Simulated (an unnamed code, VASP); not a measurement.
## LiAs5: VASP beside the unnamed code

```xyz
12
Lattice="5.3522 0.0000 0.0000 -2.6761 4.6351 0.0000 0.0000 0.0000 6.3160" Properties=species:S:1:pos:R:3 pbc="T T T"
Li    0.0000    0.0000    0.0000
Li    0.0000    0.0000    3.1580
As    1.4698    0.0000    1.5790
As   -0.7349    1.2729    1.5790
As    1.9412    3.3623    1.5790
As    3.8824    0.0000    4.7370
As   -1.9412    3.3623    4.7370
As    0.7349    1.2729    4.7370
As    0.0000    3.0901    0.0000
As    2.6761    1.5450    3.1580
As    2.6761    1.5450    0.0000
As    0.0000    3.0901    3.1580
```

Alike in both runs: task single point; functional PBE; k mesh 6 × 6 × 4; occupations gaussian, width 0.1 eV; no spin polarisation.

|  | VASP | unnamed code |
| --- | --- | --- |
| version | VASP 6.6.1 | unnamed code |
| potentials or method | VASP PAW PBE potentials, release 64 (Li_sv, As) | scalar-relativistic, plane waves, PAW |
| plane-wave cutoff (eV) | 520 | 420 |
| valence electrons in the cell | 56 | 156 |

The unnamed code gave:

| Quantity | Value |
| --- | --- |
| gap on the k mesh at the Fermi level (eV) | none |
| rms of the force components (eV/Å) | 1.062 |

Which values does VASP return?

gap on the k mesh at the Fermi level (eV): none; rms of the force components (eV/Å): 1.080.

Atom by atom the forces differ by 0.018 eV/Å (rms over components). A gap of «none» marks a metal or a gap that the smearing closes. VASP's potentials hold 56 valence electrons a cell and the unnamed code's 156, so a difference there can come from the potentials and not from the codes.

Noted on VASP's run: the cutoff is under 1.25 times that of the potentials, so the pressure is a little rough.

Cost of the runs:

|  | VASP | unnamed code |
| --- | --- | --- |
| wall time | not given | 30 s |
| run on | 1 core | 1 thread |
| processor | virtual AMD Turin | Intel Xeon at 2.5 GHz (Skylake/Cascade Lake) |
| launch command | `mpirun -np 1 vasp_std > vasp.out` | `dft run input.yaml --threads 1 --pin off --max-ram 2560MiB --backend cpu --events-out ev --progress --plain --runs-dir out` |

Each run was timed once on a host shared with other jobs, which can slow it. A time includes anything else that the run computed. The unnamed code was a development build. These times show the scale of the cost.
